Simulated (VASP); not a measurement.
Input of a VASP 6.6.1 run:

File INCAR:

```
ALGO = Normal
EDIFF = 1E-6
EDIFFG = -0.01
ENCUT = 600
GGA = PE
IBRION = 2
ISIF = 3
ISMEAR = 0
LASPH = True
LCHARG = False
LREAL = False
LWAVE = False
NELM = 100
NSW = 100
PREC = Accurate
SIGMA = 0.1
```

Contents of KPOINTS:

```
k-points
0
Gamma
  6 6 10
```

File POSCAR:

```
Ba3HfO
1.0
    6.5592478912      0.0000000000      0.0000000000
    0.0000000000      6.5592478912      0.0000000000
    0.0000000000      0.0000000000      4.1306259348
Ba Hf O
3 1 1
Direct
    0.5000000000      0.0000000000      0.5000000000
    0.0000000000      0.5000000000      0.5000000000
    0.0000000000      0.0000000000      0.0000000000
    0.5000000000      0.5000000000      0.0000000000
    0.5000000000      0.5000000000      0.5000000000
```

Potentials or basis: VASP PAW PBE potentials, release 64 (Ba_sv, Hf_pv, O).

Launch:

```console
$ cat potpaw_PBE.64/Ba_sv/POTCAR potpaw_PBE.64/Hf_pv/POTCAR potpaw_PBE.64/O/POTCAR > POTCAR
$ mpirun -np 1 vasp_std > vasp.out
```

**Question.** Predict the space group after relaxing (to 0.1 Å).

**Answer.** P4/mmm (No. 123).

**Question.** What does it give for the band gap on the k mesh?

**Answer.** Zero (bands 23 and 24 overlap by 0.45 eV).

**Question.** Predict the relaxed volume.

**Answer.** 35.89 Å³/atom.

Step by step:
```
step  energy change (eV)  largest force (eV/Å)  pressure (GPa)  volume (Å³)
   1              0.0000                0.0000           -0.12       177.71
   2             -0.0030                0.0000            0.32       177.03
   3             -0.0033                0.0000            0.22       177.20
   4             -0.0046                0.0000            0.12       178.24
   5             -0.0052                0.0000            0.02       179.43
```

Caveat: spin-orbit coupling is left out, which moves the levels of the heavy elements.

The PBE cell relaxation behind this (5 atoms in its input) needed 28 min (wall time) on one MPI rank of Intel Xeon 6975P-C (Granite Rapids). The host was shared with other jobs, which can slow a run.
